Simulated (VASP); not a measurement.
Input of a VASP 6.6.1 run:

File INCAR:

```
SYSTEM = Si
ALGO = Normal ; DIPOL = 0.5 0.5 0.500
EDIFF = 1E-6 ; ENCUT = 400
GGA = PE ; GGA_COMPAT = .False.
IDIPOL = 3 ; ISIF = 2
ISMEAR = 0 ; LASPH = .True.
LCHARG = .False. ; LDIPOL = .True.
LREAL = .False. ; LWAVE = .False.
NBANDS = 21 ; NELM = 120
NELMDL = -8 ; PREC = Accurate
SIGMA = 0.03
```

The input KPOINTS:

```
k-points
0
Gamma
  8 8 1
  0 0 0
```

File POSCAR:

```
Si
1.0
    3.8466609000      0.0000000000      0.0000000000
    0.0000000000      3.8466609000      0.0000000000
    0.0000000000      0.0000000000     20.8000000000
Si
6
Direct
    0.0000000000      0.0000000000      0.3361081399
    0.0000000000      0.5000000000      0.4009786183
    0.5000000000      0.5000000000      0.4671372917
    0.5000000000      1.0000000000      0.5328626842
    0.0000000000      0.0000000000      0.5990213917
    0.0000000000      0.5000000000      0.6638918742
```

Potentials or basis: VASP PAW PBE potentials, release 64 (Si).

Run with:

```bash
$ cat potpaw_PBE.64/Si/POTCAR > POTCAR
$ mpirun -np 1 vasp_std > vasp.out
```

Task: What does it give for the largest force?

Result: 0.008 eV/Å.

Task: Estimate the band gap on the k mesh.

Result: Zero (bands 12 and 13 overlap by 0.99 eV).

Forces in eV/Å, atoms in the order of the input:
```
Si   0.000  0.000  0.008
Si   0.000  0.000 -0.002
Si   0.000  0.000  0.005
Si   0.000  0.000 -0.005
Si   0.000  0.000  0.002
Si   0.000  0.000 -0.008
```

Run time: the PBE single point behind this (6 atoms in its input) took 3.3 min of wall time on one MPI rank of Intel Xeon (Emerald Rapids). The host was shared, so the time is rough.
